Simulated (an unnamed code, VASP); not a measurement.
## Si3N in VASP and in the unnamed code

INCAR

```
SYSTEM = Si3N
ALGO = Normal
DIPOL = 0.5 0.5 0.367
EDIFF = 1E-6
ENCUT = 520
GGA = PE
IDIPOL = 3
ISIF = 2
ISMEAR = 0
IVDW = 12
LASPH = .True.
LCHARG = .False.
LDIPOL = .True.
LREAL = .False.
LWAVE = .False.
NBANDS = 27
NELM = 80
PREC = Accurate
SIGMA = 0.05
```

File KPOINTS:

```
k-points
0
Gamma
  9 9 1
  0 0 0
```

File POSCAR:

```
Si3N
1.0
    3.8155170197      0.0000000000      0.0000000000
   -1.9077585099      3.3043346676      0.0000000000
    0.0000000000      0.0000000000     25.7913833664
Si N
6 2
Direct
    0.6666666667      0.3333333333      0.1550905565
    0.3333333333      0.6666666667      0.1859793801
    0.3333333333      0.6666666667      0.2774751471
    0.6666666667      0.3333333333      0.3070263804
    0.6666666667      0.3333333333      0.3997350368
    0.3333333333      0.6666666667      0.4261649408
    0.5000000000      1.0000000000      0.5696237056
    0.5000000000      1.0000000000      0.6122736087
```

Input for the unnamed code:

```yaml
crystal:
  lattice:
    - [3.8155170197, 0.0, 0.0]
    - [-1.9077585099, 3.3043346676, 0.0]
    - [0.0, 0.0, 25.7913833664]
  atoms:
    - { symbol: Si, position: [0.6666666667, 0.3333333333, 0.1550905565] }
    - { symbol: Si, position: [0.3333333333, 0.6666666667, 0.1859793801] }
    - { symbol: Si, position: [0.3333333333, 0.6666666667, 0.2774751471] }
    - { symbol: Si, position: [0.6666666667, 0.3333333333, 0.3070263804] }
    - { symbol: Si, position: [0.6666666667, 0.3333333333, 0.3997350368] }
    - { symbol: Si, position: [0.3333333333, 0.6666666667, 0.4261649408] }
    - { symbol: "N", position: [0.5, 1.0, 0.5696237056] }
    - { symbol: "N", position: [0.5, 1.0, 0.6122736087] }
basis:
  ecutwfc: 420
kpoints:
  mp_grid: { grid: [9, 9, 1] }
hamiltonian:
  xc: pbe
  pseudopotentials: { kind: paw, paw: { folder: soft_1 } }
  dispersion: d3bj
scf:
  occupations: { method: gaussian, width: 0.05 }
output:
  forces: true
  eigenvalues: true
efield:
  axis: 3
  dipole_correction: true
  ramp_width: 0.04
```

Alike in both runs: task single point; functional PBE; dispersion D3(BJ); k mesh 9 × 9 × 1; occupations gaussian, width 0.05 eV; no spin polarisation.

```csv
,VASP,unnamed code
version,VASP 6.6.1,unnamed code
potentials or method,"VASP PAW PBE potentials, release 64 (Si, N)","scalar-relativistic, plane waves, PAW"
plane-wave cutoff (eV),520,420
valence electrons in the cell,34,34
```

The unnamed code gave:

| Item | Value |
| --- | --- |
| gap on the k mesh at the Fermi level (eV) | none |
| rms of the force components (eV/Å) | 0.189 |

Q: Which values does VASP return?

A: gap on the k mesh at the Fermi level (eV): none; rms of the force components (eV/Å): 0.640.

Atom by atom the forces differ by 0.520 eV/Å (rms over components). A gap of «none» marks a metal or a gap that the smearing closes. One of these differences is far larger than is usual between the two programs; its cause wasn't traced.

Noted on VASP's run: the standard files for N, O and F lose accuracy on very short bonds.

Time and hardware:

|  | VASP | unnamed code |
| --- | --- | --- |
| wall time | not given | 22 s |
| run on | 1 core | 1 thread |
| processor | Intel Xeon 6975P-C (Granite Rapids) | Arm Neoverse V2 |
| launch command | `mpirun -np 1 vasp_std > vasp.out` | `dft run input.yaml --threads 1 --pin off --max-ram 3072MiB --backend cpu --events-out ev --progress --plain --runs-dir out` |

Each run was timed once on a host shared with other jobs, which can slow it. A time includes anything else that the run computed. The unnamed code was a development build. These times show the scale of the cost.
